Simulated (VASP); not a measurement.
# Ga32HO48 (a cell with a defect) in VASP: further runs, part 2 of 2

VASP 6.6.1. The steps go on from the part before.

**3. Single point, PBE, collinear spin**

Input file INCAR:

```
SYSTEM = Ga32HO48
  PREC = Accurate
  ENCUT = 520
  EDIFF = 1E-6
  ISMEAR = -1
  SIGMA = 0.01
  LREAL = Auto
  LASPH = .TRUE.
  NELM = 150
  ALGO = Normal
  ISIF = 2
  LWAVE = .FALSE.
  LCHARG = .FALSE.
  ISPIN = 2
  MAGMOM = 0.01 0.01 0.01 0.01 0.01 0.01 0.01 0.01 0.01 0.01 0.01 0.01 0.01 0.01 0.01 0.01 0.01 0.01 0.01 0.01 0.01 0.01 0.01 0.01 0.01 0.01 0.01 0.01 0.01 0.01 0.01 0.01 0.01 0 0.01 0.01 0.01 0.01 0.01 0.01 0.01 0.01 0.01 0.01 0.01 0.01 0.01 0.01 0.01 0.01 0.01 0.01 0.01 0.01 0.01 0.01 0.01 0.01 0.01 0.01 0.01 0.01 0.01 0.01 0.01 0.01 0.01 0.01 0.01 0.01 0.01 0.01 0.01 0.01 0.01 0.01 0.01 0.01 0.01 0.01 0
  LORBIT = 11
  NUPDOWN = 1.0
  GGA = PE
  NBANDS = 402
  LUSENCCL = .FALSE.
```

Input file KPOINTS:

```
Automatic mesh
0
G
  1 1 1
  0 0 0
```

Input file POSCAR:

```
Ga32HO48
1.0
    5.0579508900      2.9202093400      9.0826160100
   -5.0579508900      2.9202093400      9.0826160100
    0.0000000000     -5.8404185800      9.0826160400
Ga O H
32 48 1
Direct
    0.4271656103      0.4225833198      0.4298220629
    0.3201348970      0.3199104978      0.3233368489
    0.0687160298      0.0714382784      0.0723593548
    0.1723412288      0.1863508548      0.1678977216
    0.4260403563      0.4283357523      0.9293609727
    0.3221622119      0.3251373298      0.8187476809
    0.0611100081      0.0826023085      0.5890360429
    0.1789834975      0.1802053361      0.6816022743
    0.4314133099      0.9201495697      0.4355425060
    0.3374157307      0.8070612555      0.3102006063
    0.0722064486      0.5719876950      0.0725471555
    0.1774250520      0.6766705083      0.1791890115
    0.4281079334      0.9279929768      0.9276919915
    0.3204794655      0.8215195221      0.8242214225
    0.0712715470      0.5703315527      0.5744088918
    0.1769305273      0.6816034780      0.6778890874
    0.9249066278      0.4299069620      0.4286926125
    0.8198619390      0.3221663198      0.3236080706
    0.5672507881      0.0715375923      0.0745780099
    0.6769063204      0.1763959250      0.1784089912
    0.9273083318      0.4297657390      0.9273904435
    0.8180771600      0.3232576067      0.8256977441
    0.5724565423      0.0706396890      0.5735333136
    0.6759755652      0.1779608444      0.6795043925
    0.9242248646      0.9279524611      0.4265708856
    0.8220398071      0.8208412980      0.3223958560
    0.5717852213      0.5691118067      0.0724022005
    0.6827480745      0.6754008303      0.1755494239
    0.9242291090      0.9257453356      0.9332734593
    0.8207642888      0.8239993934      0.8211377663
    0.5715910645      0.5700706859      0.5741647214
    0.6775242478      0.6777992604      0.6787623718
    0.3717424344      0.2236326531      0.0282397381
    0.1949571340      0.0389734131      0.3836458188
    0.0247056570      0.3763939273      0.2231646130
    0.1209701447      0.2794934316      0.4778091566
    0.4637247147      0.1204200766      0.2817543046
    0.2749452427      0.4724293665      0.1270277642
    0.3748206976      0.2222003941      0.5276492645
    0.2229992766      0.0259597992      0.8767725375
    0.0256536529      0.3752671700      0.7258186504
    0.1252136109      0.2776033863      0.9702280547
    0.4718248534      0.1258689440      0.7767792578
    0.2755875335      0.4772065334      0.6221926075
    0.3743197306      0.7224126715      0.0287383861
    0.2217330217      0.5285386894      0.3766891753
    0.0254473836      0.8746806192      0.2236935903
    0.1280601705      0.7917384214      0.4666162881
    0.4798553627      0.6145302567      0.2754836978
    0.2767938005      0.9730526367      0.1262201038
    0.3748622641      0.7264461444      0.5237489503
    0.2220654271      0.5280921233      0.8745830483
    0.0250667536      0.8786201182      0.7236349220
    0.1234440482      0.7768418514      0.9751955643
    0.4712226072      0.6252498046      0.7778194175
    0.2746596851      0.9741524395      0.6261309494
    0.8726175369      0.2234157017      0.0280684506
    0.7202055470      0.0257152135      0.3759843137
    0.5247476557      0.3716097513      0.2241478507
    0.6242820724      0.2758014251      0.4740309617
    0.9700895974      0.1263168735      0.2755688475
    0.7778961409      0.4726673964      0.1242238569
    0.8711302690      0.2253986138      0.5306324954
    0.7205003645      0.0267789196      0.8771977342
    0.5244193266      0.3752725641      0.7244661670
    0.6216981889      0.2757602710      0.9763621389
    0.9701737676      0.1243515971      0.7853692557
    0.7752748059      0.4729088808      0.6275148964
    0.8755593523      0.7233627382      0.0265065287
    0.7216986687      0.5272632103      0.3756290948
    0.5219424705      0.8728157864      0.2265803505
    0.6270717175      0.7734764604      0.4756242780
    0.9720331402      0.6248283060      0.2779189004
    0.7718564805      0.9723254099      0.1287307129
    0.8764149832      0.7231369034      0.5274833159
    0.7227823815      0.5267794899      0.8754078458
    0.5259217160      0.8745136732      0.7241084600
    0.6246856944      0.7764991495      0.9741553606
    0.9739951178      0.6277191183      0.7739145423
    0.7766173014      0.9734835862      0.6241990891
    0.1341364337     -0.0275687742      0.4234412038
```

Potentials or basis: VASP PAW PBE potentials, release 64 (Ga_d, O, H).

On the command line:

```
$ cat potpaw_PBE.64/Ga_d/POTCAR potpaw_PBE.64/O/POTCAR potpaw_PBE.64/H/POTCAR > POTCAR
$ mpirun -np 1 vasp_gam > vasp.out
```

It took 7.2 min on 1 × NVIDIA H100 80GB with 1 thread of Intel Xeon Platinum 8481C at 2.70GHz (Sapphire Rapids), shared host; peak memory 2 GiB.

The run converged. Its results:

* Free energy: -476.9142 eV
* Pressure: 3.3 GPa
* Largest force: 0.125 eV/Å
* Net moment: 1.00 μB per cell
* Valence electrons inside the program's atomic spheres: Ga 11.61, 11.58, 11.59, 11.65, 11.60 (each value once); O 5.05, 5.14, 5.06, 5.04, 5.08, 5.07 (each value once); H 0.71

Forces in eV/Å, atoms in the order of the input:
```
Ga   0.001  0.007  0.011
Ga   0.001 -0.002 -0.009
Ga  -0.002  0.003 -0.009
Ga   0.010  0.003  0.022
Ga   0.000 -0.002  0.012
Ga   0.000 -0.004 -0.012
Ga   0.004  0.003 -0.002
Ga  -0.001 -0.002  0.007
Ga  -0.028  0.008 -0.006
Ga   0.010  0.005  0.000
Ga   0.001  0.000 -0.007
Ga   0.002 -0.002  0.008
Ga   0.003  0.003  0.005
Ga   0.000 -0.002 -0.008
Ga  -0.008  0.008 -0.003
Ga   0.005 -0.004  0.010
Ga   0.000  0.001  0.014
Ga  -0.003 -0.003 -0.010
Ga   0.000 -0.003 -0.006
Ga  -0.004 -0.006  0.003
Ga   0.001 -0.002  0.006
Ga   0.001  0.002 -0.010
Ga   0.000 -0.002 -0.015
Ga  -0.002 -0.001  0.008
Ga  -0.001 -0.001  0.010
Ga  -0.001 -0.005 -0.013
Ga   0.005  0.002 -0.014
Ga  -0.004 -0.003  0.010
Ga  -0.004  0.001  0.019
Ga  -0.001  0.001 -0.012
Ga   0.002 -0.002 -0.006
Ga  -0.001 -0.002  0.010
O    0.000 -0.001 -0.001
O    0.021  0.060  0.073
O    0.000 -0.007  0.004
O   -0.001  0.006  0.004
O   -0.002  0.002  0.002
O    0.001  0.004  0.001
O    0.002  0.002 -0.002
O    0.004 -0.001  0.001
O    0.000 -0.002 -0.006
O    0.001  0.007 -0.008
O   -0.003 -0.001  0.001
O   -0.003  0.001  0.004
O   -0.002  0.001  0.003
O    0.000  0.005 -0.002
O    0.003  0.002  0.005
O   -0.006 -0.012 -0.001
O    0.005 -0.007  0.003
O   -0.012 -0.002  0.004
O   -0.004 -0.001 -0.011
O   -0.001  0.002 -0.001
O    0.002  0.005 -0.005
O    0.001  0.003 -0.003
O   -0.001  0.001 -0.002
O   -0.003  0.004 -0.003
O    0.002  0.002  0.008
O   -0.003  0.000 -0.002
O   -0.004  0.003  0.000
O    0.003  0.000  0.007
O    0.004 -0.005  0.003
O    0.000 -0.002 -0.001
O    0.005  0.003 -0.005
O    0.001  0.002 -0.003
O    0.004  0.001  0.005
O   -0.002  0.000 -0.003
O    0.000 -0.011  0.012
O    0.002  0.003 -0.002
O   -0.003  0.004 -0.005
O   -0.001  0.000 -0.002
O   -0.002  0.005  0.009
O    0.002  0.003  0.000
O    0.002  0.001 -0.002
O    0.001  0.003 -0.003
O   -0.001 -0.001  0.001
O    0.000  0.002  0.003
O   -0.002  0.000  0.002
O    0.002 -0.004 -0.001
O   -0.002  0.002  0.004
O    0.001 -0.001  0.004
H    0.006 -0.075 -0.099
```

Stress tensor (GPa, compression positive):
```
 3.97  0.12 -0.22
 0.12  3.22 -0.32
-0.22 -0.32  2.71
```

Caveat: the k points lie up to 0.75 Å⁻¹ apart; the total moment is fixed, so each spin has its own Fermi level and the state may be an excited one.
